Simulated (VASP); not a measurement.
A run of VASP 6.6.1 is set up as follows.

File INCAR:

```
SYSTEM = SnS2
PREC     = Accurate       ! precision mode
ENCUT    = 400            ! plane-wave cutoff, eV
EDIFF    = 1E-6           ! SCF threshold, eV
ISMEAR   = 0              ! smearing method
SIGMA    = 0.02           ! smearing width, eV
LREAL    = .False.        ! projectors in reciprocal space
LASPH    = .True.         ! aspherical terms in the spheres
NELM     = 120            ! most SCF steps
ALGO     = Normal         ! electronic algorithm
ISIF     = 2              ! what is computed and relaxed
LWAVE    = .False.        ! write WAVECAR
LCHARG   = .False.        ! write CHGCAR
LDIPOL   = .True.       
IDIPOL   = 3            
DIPOL    = 0.5 0.5 0.500
GGA      = PE             ! functional
IVDW     = 12             ! dispersion correction
NBANDS   = 20             ! bands
GGA_COMPAT= .False.      
NELMDL   = -8
```

The input KPOINTS:

```
Automatic mesh
0
Gamma
  9 9 1
  0 0 0
```

Contents of POSCAR:

```
SnS2
1.0
    3.5180000000      0.0000000000      0.0000000000
   -1.7590000000      3.0466773705      0.0000000000
    0.0000000000      0.0000000000     31.9155374534
S Sn
2 1
Direct
    0.0000000000      0.0000000000      0.4510883440
    0.6666666667      0.3333333333      0.5489403700
    0.3333333333      0.6666666667      0.5000147224
```

Potentials or basis: VASP PAW PBE potentials, release 64 (S, Sn_d).

Launch:

```console
$ cat potpaw_PBE.64/S/POTCAR potpaw_PBE.64/Sn_d/POTCAR > POTCAR
$ mpirun -np 1 vasp_std > vasp.out
```

(1) Estimate the largest force.

(2) What does it give for the band gap on the k mesh?

(3) Estimate the dispersion energy per atom.

## Answers

(1) 0.342 eV/Å.

(2) 1.38 eV, indirect (least direct gap 1.81 eV).

(3) -0.249 eV.

Caveat: spin-orbit coupling is left out, which moves the levels of the heavy elements.

Run time: the PBE+D3(BJ) single point behind this (3 atoms in its input) took 42 s of wall time on one MPI rank of Intel Xeon 6975P-C (Granite Rapids). The host was shared with other jobs.
